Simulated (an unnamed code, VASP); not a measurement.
**SnGe2 in VASP and in the unnamed code**

```
CELL_PARAMETERS angstrom
4.29824 0.00000 0.00000
-2.14912 3.72239 0.00000
0.00000 0.00000 10.53176
ATOMIC_POSITIONS crystal
Sn 0.66667 0.33333 0.20845
Sn 0.33333 0.66667 0.79155
Ge 0.33333 0.66667 0.53536
Ge 0.00000 0.00000 0.88202
Ge 0.66667 0.33333 0.46464
Ge 0.00000 0.00000 0.11798
```

Alike in both runs: functional PBE; k mesh 6 × 6 × 2; occupations gaussian, width 0.1 eV; no spin polarisation.

The unnamed code relaxed the structure, and its values are those at the end. VASP's run is a single point on that final structure, the one shown.

```csv
,VASP,unnamed code
version,VASP 6.6.1,unnamed code
potentials or method,"VASP PAW PBE potentials, release 64 (Sn_d, Ge_d)","scalar-relativistic, plane waves, PAW"
plane-wave cutoff (eV),520,420
valence electrons in the cell,84,84
```

|  | VASP | unnamed code | unnamed code less VASP |
| --- | --- | --- | --- |
| gap on the k mesh at the Fermi level (eV) | none | none | - |
| pressure (GPa) | 0.0 | 0.0 | +0.04 |
| rms of the force components (eV/Å) | 0.006 | 0.007 | +0.0007 |

A gap of «none» marks a metal or a gap that the smearing closes. The functional is the same, so the differences come from potentials, cutoffs and numerics.

Cost of the runs:

- unnamed code: 32 s of wall time on 1 thread of an Intel Xeon Platinum 8488C (Sapphire Rapids), started by `dft run input.yaml --threads 1 --pin off --max-ram 2560MiB --backend cpu --events-out ev --progress --plain --runs-dir out`.

Each time is that of a single run on a host shared with other jobs, which can slow it. The unnamed code's time covers its whole relaxation, of 7 steps. The unnamed code was a development build.
